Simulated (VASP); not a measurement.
CdSe: single point with PBE

CdSe:

```
Cd Se
1.0
     0.00000    3.07027    3.07027
     3.07027    0.00000    3.07027
     3.07027    3.07027    0.00000
Cd Se
1 1
Direct
  0.00000 0.00000 0.00000
  0.75000 0.75000 0.75000
```

- Program: VASP 6.6.1
- Task: single point
- Functional: PBE
- Potentials or basis: VASP PAW PBE potentials, release 64 (Cd, Se)
- Cutoff: 500 eV
- k mesh: 14 × 14 × 14
- Occupations: gaussian, width 0.02 eV
- Spin: no spin polarisation

The pressure is 1.6 GPa and the band gap on the k mesh is 0.55 eV.

Levels at points of the mesh, in eV from the valence-band top:
```
           k point  band 5  band 6  band 7  band 8  band 9  band 10  band 11  band 12  band 13  band 14
(0.00, 0.00, 0.00)   -7.50   -7.50    0.00    0.00    0.00     0.55     5.93     5.93     5.93     9.67
(0.50, 0.00, 0.00)   -7.47   -7.22   -4.22   -0.71   -0.71     2.36     6.44     6.44     7.34     9.97
(0.50, 0.50, 0.00)   -7.44   -7.16   -3.95   -1.76   -1.76     3.19     3.73     8.98    10.05    10.05
```

Wall time 38 s on 1 thread of Intel(R) Xeon(R) Processor (Emerald Rapids), on a shared host, peak memory 0.24 GiB.

Caveat: semilocal functionals underestimate gaps, and a narrow one can read as zero.
